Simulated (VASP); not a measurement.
# Al3Si (C2/m) in VASP: single point with PBE

Aim: the single point of Al3Si with PBE.

All numbers are computed with VASP 6.6.1; they aren't measurements. Logs are shortened: lines on timing, memory, paths and dates and some standing lists are left out, and cuts for length are marked.

**1. The cell of the first run**

The structure is monoclinic, space group C2/m (No. 12). The conventional cell has a = 4.423 Å, b = 3.147 Å, c = 8.797 Å, α = 90.00°, β = 90.34°, γ = 90.00°. Al (site symmetry m) has 10 Al at 2.37 to 3.15 Å and 2 Si at 3.06 Å within 3.2 Å. Al (site symmetry 2/m) has 14 Al at 2.37 to 3.15 Å within 3.2 Å. Within 3.6 Å of Si (site symmetry 2/m) lie 6 Si at 2.71 to 3.15 Å and 8 Al at 3.06 to 3.48 Å.

**2. Single point, PBE**

File INCAR:

```
PREC = Accurate
ENCUT = 520
EDIFF = 1E-7
ISMEAR = 0
SIGMA = 0.1
LREAL = F
LASPH = T
NELM = 100
ALGO = Fast
ISIF = 2
LWAVE = F
LCHARG = F
GGA = PE
NBANDS = 14
```

File KPOINTS:

```
Automatic mesh
0
Gamma
  6 6 2
```

File POSCAR:

```
Al3Si
1.0
    2.2116429600     -1.5732600900      0.0000000000
    2.2116429600      1.5732600900      0.0000000000
   -0.0516280600      0.0000000000      8.7966180900
Al Si
3 1
Direct
    0.5138902200      0.5138902200      0.7018737400
    0.0000000000      0.0000000000      0.5000000000
    0.4861097800      0.4861097800      0.2981262600
    0.0000000000      0.0000000000      0.0000000000
```

Potentials or basis: VASP PAW PBE potentials, release 64 (Al, Si).

Run with:

```bash
$ cat potpaw_PBE.64/Al/POTCAR potpaw_PBE.64/Si/POTCAR > POTCAR
$ mpirun -np 1 vasp_std > vasp.out
```

OUTCAR:

```text
PREC = Accurate
   ENCUT = 520
   EDIFF = 1E-7
   ISMEAR = 0
   LREAL = F
   LASPH = T
   NELM = 100
   ISIF = 2
   GGA = PE

 ion  position               nearest neighbor table
   1  0.514  0.514  0.702-   2 2.37   2 2.37   2 2.80   2 2.88   4 3.06   4 3.06
   2  0.000  0.000  0.500-   1 2.37   1 2.37   3 2.37   3 2.37   1 2.80   3 2.80   1 2.88   3 2.88

   3  0.486  0.486  0.298-   2 2.37   2 2.37   2 2.80   2 2.88   4 3.06   4 3.06
   4  0.000  0.000  0.000-   1 3.06   1 3.06   3 3.06   3 3.06

  LATTYP: Found a base centered monoclinic cell.
 ALAT       =     4.4232859200
 B/A-ratio  =     0.7113535586
 C/A-ratio  =     1.9887408936
 COS(beta)  =    -0.0058689795

  Lattice vectors:

 A1 = (   2.2116429600,  -1.5732600900,   0.0000000000)
 A2 = (   2.2116429600,   1.5732600900,   0.0000000000)
 A3 = (  -0.0516280600,   0.0000000000,   8.7966180900)

Analysis of symmetry for initial positions (statically):
=====================================================================
 Subroutine PRICEL returns:
 Original cell was already a primitive cell.

 Routine SETGRP: Setting up the symmetry group for a
 base centered monoclinic supercell.

 Subroutine GETGRP returns: Found  4 space group operations
 (whereof  4 operations were pure point group operations)
 out of a pool of  4 trial point group operations.

The static configuration has the point symmetry C_2h.

Analysis of symmetry for dynamics (positions and initial velocities):
=====================================================================
 Subroutine PRICEL returns:
 Original cell was already a primitive cell.

 Routine SETGRP: Setting up the symmetry group for a
 base centered monoclinic supercell.

 Subroutine GETGRP returns: Found  4 space group operations
 (whereof  4 operations were pure point group operations)
 out of a pool of  4 trial point group operations.

The dynamic configuration has the point symmetry C_2h.

 Subroutine INISYM returns: Found  4 space group operations
 (whereof  4 operations are pure point group operations),
 and found     1 'primitive' translations

----------------------------------------------------------------------------------------

                                     Primitive cell

  volume of cell :      61.2155

  direct lattice vectors                    reciprocal lattice vectors
     2.211642960 -1.573260090  0.000000000     0.226076274 -0.317811405  0.001326860
     2.211642960  1.573260090  0.000000000     0.226076274  0.317811405  0.001326860
    -0.051628060  0.000000000  8.796618090     0.000000000  0.000000000  0.113680052
[... 104 lines left out ...]
   EFERMI_NEDOS =   21; number of points for ismear=-14 and -15
   IALGO  =     68    algorithm
   IMIX   =      4    mixing-type and parameters
     AMIX     =   0.40;   BMIX     =  1.00
     AMIX_MAG =   1.60;   BMIX_MAG =  1.00
  volume/ion in A,a.u.               =      15.30       103.28
  Fermi-wavevector in a.u.,A,eV,Ry     =   0.976717  1.845728 12.979639  0.953977
  Thomas-Fermi vector in A             =   2.107358
   LORBIT       =      0    0 simple, 1 ext, 2 COOP (PROOUT), +10 PAW based schemes
   GGA     = PE    functional components
   LHFCALC =     F    Hartree Fock is set to
   AEXX    =    0.0000 exact exchange contribution
   IVDW    =     0    specifies the selected vdW correction
   LEPSILON=     F    determine dielectric tensor
   LRPA    =     F    only Hartree local field effects (RPA)
 non-spin polarized calculation
 RMM-DIIS sequential band-by-band and
 Gauss-broadening in eV      SIGMA  =   0.10
  energy-cutoff  :      520.00
  volume of cell :       61.22
 maximum number of plane-waves:      1668
   NGX = 11   NGY = 11   NGZ = 33

 number of electron      13.0000000 magnetization

 Free energy of the ion-electron system (eV)
  ---------------------------------------------------
  ext. energy  EPLUGINS =         0.00000000
  ---------------------------------------------------
  free energy    TOTEN  =       -14.30204449 eV

  energy without entropy =      -14.29350943  energy(sigma->0) =      -14.29777696

 E-fermi :   8.8626     XC(G=0): -10.5453

 val. band max:        8.8505984113   @ k =   0.1667  -0.0000   0.5000
 cond. band min:       8.9250969316   @ k =   0.3333   0.1667   0.5000
 fundamental gap:      0.0744985203
 Fermi energy:         8.8626077185

 k-point     1 :       0.0000    0.0000    0.0000
  band No.  band energies     occupation
      1      -3.6984      2.00000
      2      -2.1696      2.00000
      3      -0.9557      2.00000
      4       4.2189      2.00000
      5       4.4160      2.00000
      6      12.3953      0.00000
      7      13.3980      0.00000
      8      15.9269      0.00000
      9      16.1180      0.00000
     10      16.5758      0.00000
     11      17.9106      0.00000
     12      18.3191      0.00000
     13      18.6630      0.00000
     14      18.8038      0.00000
[... 377 lines left out ...]
      1       1.9373      2.00000
      2       2.7341      2.00000
      3       5.3474      2.00000
      4       6.2445      2.00000
      5       6.7476      2.00000
      6       6.9545      2.00000
      7       7.5657      2.00000
      8       8.0511      2.00000
      9       9.3927      0.00000
     10      10.6296      0.00000
     11      11.4767      0.00000
     12      12.2919      0.00000
     13      13.3312      0.00000
     14      14.1528      0.00000

 [... further k-points ...]

------------------------ aborting loop because EDIFF is reached ----------------------------------------

  FORCE on cell =-STRESS in cart. coord.  units (eV):
  Direction    XX          YY          ZZ          XY          YZ          ZX
  --------------------------------------------------------------------------------------
  -------------------------------------------------------------------------------------
  Total        0.7816530      7.8367537      8.8234037      0.0000000      0.0000000     -0.1505175
  in kB       20.4580057    205.1093712    230.9327119      0.0000000      0.0000000     -3.9394577
  external PRESSURE =     152.1666963 kB  Pullay stress =       0.0000000 kB

 VOLUME and BASIS-vectors are now :
 -----------------------------------------------------------------------------
  energy-cutoff  :      520.00
  volume of cell :       61.22
      direct lattice vectors                 reciprocal lattice vectors
     2.211642960 -1.573260090  0.000000000     0.226076274 -0.317811405  0.001326860
     2.211642960  1.573260090  0.000000000     0.226076274  0.317811405  0.001326860
    -0.051628060  0.000000000  8.796618090     0.000000000  0.000000000  0.113680052

 POSITION                                       TOTAL-FORCE (eV/Angst)
 -----------------------------------------------------------------------------------
      2.23685      0.00000      6.17412         0.040258      0.000000      3.758860
     -0.02581      0.00000      4.39831        -0.000000      0.000000      0.000000
      2.13481      0.00000      2.62250        -0.040258      0.000000     -3.758860
      0.00000      0.00000      0.00000        -0.000000      0.000000      0.000000
 -----------------------------------------------------------------------------------
    total drift:                               -0.000000      0.000000     -0.000000

  FREE ENERGIE OF THE ION-ELECTRON SYSTEM (eV)
  ---------------------------------------------------
  free  energy   TOTEN  =       -14.3020444901 eV

  energy  without entropy=      -14.2935094280  energy(sigma->0) =      -14.29777696
```

OSZICAR:

```text
N       E                     dE             d eps       ncg     rms          rms(c)
DAV:   1     0.115281150818E+02    0.11528E+02   -0.44758E+03   728   0.698E+02
DAV:   2    -0.143400204969E+02   -0.25868E+02   -0.23910E+02   930   0.103E+02
DAV:   3    -0.152042797710E+02   -0.86426E+00   -0.85181E+00   952   0.158E+01
DAV:   4    -0.152118038228E+02   -0.75241E-02   -0.75222E-02   884   0.184E+00
DAV:   5    -0.152119150107E+02   -0.11119E-03   -0.11119E-03   978   0.225E-01    0.431E+00
RMM:   6    -0.144937787397E+02    0.71814E+00   -0.67868E-01   761   0.176E+00    0.224E+00
RMM:   7    -0.143279098520E+02    0.16587E+00   -0.60651E-02   752   0.902E-01    0.136E+00
RMM:   8    -0.143042084639E+02    0.23701E-01   -0.19592E-02   795   0.640E-01    0.231E-01
RMM:   9    -0.143021647312E+02    0.20437E-02   -0.18425E-03   844   0.260E-01    0.128E-01
RMM:  10    -0.143020897162E+02    0.75015E-04   -0.29312E-04   860   0.113E-01    0.439E-02
RMM:  11    -0.143020449827E+02    0.44733E-04   -0.74706E-05   833   0.515E-02    0.190E-02
RMM:  12    -0.143020449590E+02    0.23695E-07   -0.14449E-05   877   0.271E-02    0.614E-03
RMM:  13    -0.143020445394E+02    0.41963E-06   -0.34190E-06   869   0.107E-02    0.543E-03
RMM:  14    -0.143020444901E+02    0.49232E-07   -0.81617E-07   844   0.630E-03
   1 F= -.14302044E+02 E0= -.14297777E+02  d E =-.853506E-02
```

Run time: 35 s. Hardware: 1 thread of AMD EPYC 7R13, shared host; peak memory 0.14 GiB.

What came out:

* Free energy: -14.3020 eV
* Pressure: 15.2 GPa
* Largest force: 3.759 eV/Å
* Band gap on the k mesh: zero (an odd number of electrons rules out a gap without spin polarisation)

Forces in eV/Å, atoms in the order of the input:
```
Al   0.040  0.000  3.759
Al   0.000  0.000  0.000
Al  -0.040  0.000 -3.759
Si   0.000  0.000  0.000
```

Stress tensor (GPa, compression positive):
```
 2.05  0.00 -0.39
 0.00 20.51  0.00
-0.39  0.00 23.09
```

Caveat: the k points lie up to 0.41 Å⁻¹ apart, too coarse for converged energies and pressures of a metal; forces of over 1 eV/Å act on the atoms, so gaps and moduli don't describe the material at rest.
